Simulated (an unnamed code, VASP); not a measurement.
SiO2 in VASP and in the unnamed code

```xyz
9
Lattice="4.9687 0.0000 0.0000 -2.4844 4.3031 0.0000 0.0000 0.0000 5.4691" Properties=species:S:1:pos:R:3 pbc="T T T"
Si    1.3062    2.2624    0.0000
Si   -1.1782    2.0407    3.6461
Si    2.3564    0.0000    1.8230
O     0.2599    1.7870    4.3321
O     0.8068    3.6346    0.6861
O    -1.0667    3.1845    2.5091
O     1.4176    1.1186    1.1370
O     3.2912    0.6684    2.9600
O     2.7443    2.5161    4.7830
```

Change from the starting cell: hydrostatic strain +1.0%.

Alike in both runs: task single point; functional r2SCAN; k mesh 6 × 6 × 6; no spin polarisation.

|  | VASP | unnamed code |
| --- | --- | --- |
| version | VASP 6.6.1 | unnamed code |
| potentials or method | VASP PAW PBE potentials, release 64 (Si, O) | plane waves, PAW |
| plane-wave cutoff (eV) | 660 | 500 |
| occupations | gaussian, width 0.01 eV | fixed |
| valence electrons in the cell | 48 | 48 |

```tsv
	VASP	unnamed code	unnamed code less VASP
gap on the k mesh at the Fermi level (eV)	6.50	6.50	-0.004
pressure (GPa)	-1.1	-1.0	+0.11
traceless stress, the component that is largest in VASP (GPa)	-0.10	-0.14	-0.033
rms of the force components (eV/Å)	0.008	0.000	-0.0073
```

VASP's potentials were made for PBE, not for r2SCAN. Atom by atom the forces differ by 0.008 eV/Å (rms over components).

Time and hardware:

|  | VASP | unnamed code |
| --- | --- | --- |
| wall time | not given | 13 s |
| run on | 1 core | 2 threads |
| processor | virtual AMD Turin | AMD EPYC 7R13 (Zen 3) |
| launch command | `mpirun -np 1 vasp_std > vasp.out` | `dft run input.yaml --threads 2 --pin off --max-ram 29491MiB --backend cpu --events-out ev --progress --plain --runs-dir out` |

Each time is that of a single run on a shared host, so it is rough. A time includes anything else that the run computed. The unnamed code was a development build. These times show the scale of the cost.
